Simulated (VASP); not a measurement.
F:

```
CELL_PARAMETERS angstrom
2.97959 -1.77059 0.18182
2.97959 1.77059 0.18182
-1.18299 0.00000 6.61420
ATOMIC_POSITIONS crystal
F 0.92110 0.58585 0.09400
F 0.41415 0.07890 0.40600
F 0.07890 0.41415 0.90600
F 0.58585 0.92110 0.59400
```

* Program: VASP 6.6.1
* Task: relaxation of shape and atoms at fixed volume
* Functional: PBEsol
* Potentials or basis: VASP PAW PBE potentials, release 64 (F)
* Cutoff: 600 eV
* k mesh: 8 × 8 × 4
* Occupations: gaussian, width 0.02 eV
* Spin: no spin polarisation

At the start: pressure 1.7 GPa; volume 17.64 Å³/atom.

Where does the relaxation end?

Over 10 steps the energy falls by 6.5 meV/atom; space group C2/c (No. 15, to 0.1 Å) before and after.

The path:
```csv
step,energy change (eV),largest force (eV/Å),pressure (GPa),volume (Å³)
1,0.0000,0.9903,1.73,70.55
2,0.2034,2.3209,-5.96,70.55
3,-0.0246,0.0282,-0.46,70.55
4,-0.0247,0.0020,-0.40,70.55
5,-0.0247,0.0194,-0.36,70.55
6,-0.0247,0.0193,-0.36,70.55
7,-0.0248,0.0183,-0.36,70.55
8,-0.0250,0.0165,-0.35,70.55
9,-0.0254,0.0131,-0.35,70.55
10,-0.0259,0.0086,-0.34,70.55
```

Final structure:
```
F
1.0
     3.01691   -1.77281    0.20955
     3.01691    1.77281    0.20955
    -1.12998    0.00000    6.51693
F
4
Direct
  0.91882 0.58796 0.09705
  0.41204 0.08118 0.40295
  0.08118 0.41204 0.90295
  0.58796 0.91882 0.59705
```

Caveat: this functional lacks dispersion, which holds the molecules together, so the pressure and a relaxed volume are unreliable; the PAW data sets were made with another functional, which shifts forces and pressure a little.

The PBEsol cell relaxation behind this (4 atoms in its input) took 3.2 min of wall time on one MPI rank of Intel Xeon 6975P-C (Granite Rapids). Command: `mpirun -np 1 vasp_std > vasp.out`. The host was shared, so the time is rough.
